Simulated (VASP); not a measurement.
A run of VASP 6.6.1 is set up as follows.

The input INCAR:

```
SYSTEM = CsN
PREC = Accurate ; ENCUT = 600
EDIFF = 1E-7 ; ISMEAR = -1
SIGMA = 0.02 ; LREAL = .False.
LASPH = .True. ; NELM = 120
ALGO = Normal ; ISIF = 3
LWAVE = .False. ; LCHARG = .False.
GGA = PS ; IBRION = 2
NSW = 80 ; EDIFFG = -0.03
GGA_COMPAT = .False. ; NELMIN = 4
```

The input KPOINTS:

```
regular mesh
0
Gamma
  6 6 5
  0 0 0
```

POSCAR

```
CsN
1.0
    3.5800000000      0.0000000000      0.0000000000
    0.0000000000      3.5800000000      0.0000000000
    0.0000000000      0.0000000000      4.8330000000
Cs N
1 1
Direct
    0.0000000000      0.0000000000      0.0000000000
    0.5000000000      0.5000000000      0.5000000000
```

Potentials or basis: VASP PAW PBE potentials, release 64 (Cs_sv, N).

Command:

```bash
$ cat potpaw_PBE.64/Cs_sv/POTCAR potpaw_PBE.64/N/POTCAR > POTCAR
$ mpirun -np 1 vasp_std > vasp.out
```

(1) Estimate the relaxed cell.

(2) Estimate the relaxed volume.

(3) What does it give for the band gap on the k mesh?

Answers

(1) a = 3.466 Å, b = 3.466 Å, c = 3.864 Å, α = 90.00°, β = 90.00°, γ = 90.00°.

(2) 23.21 Å³/atom.

(3) zero (bands 7 and 8 overlap by 1.94 eV).

Caveat: the volume moved by over 15 % at a fixed basis, so the end points are rough; the PAW data sets were made with another functional, which shifts forces and pressure a little; spin-orbit coupling is left out, which moves the levels of the heavy elements.

The PBEsol cell relaxation behind this (2 atoms in its input) took 2.2 min on one MPI rank of Intel Xeon 8481C. The host was shared with other jobs, which can slow a run.
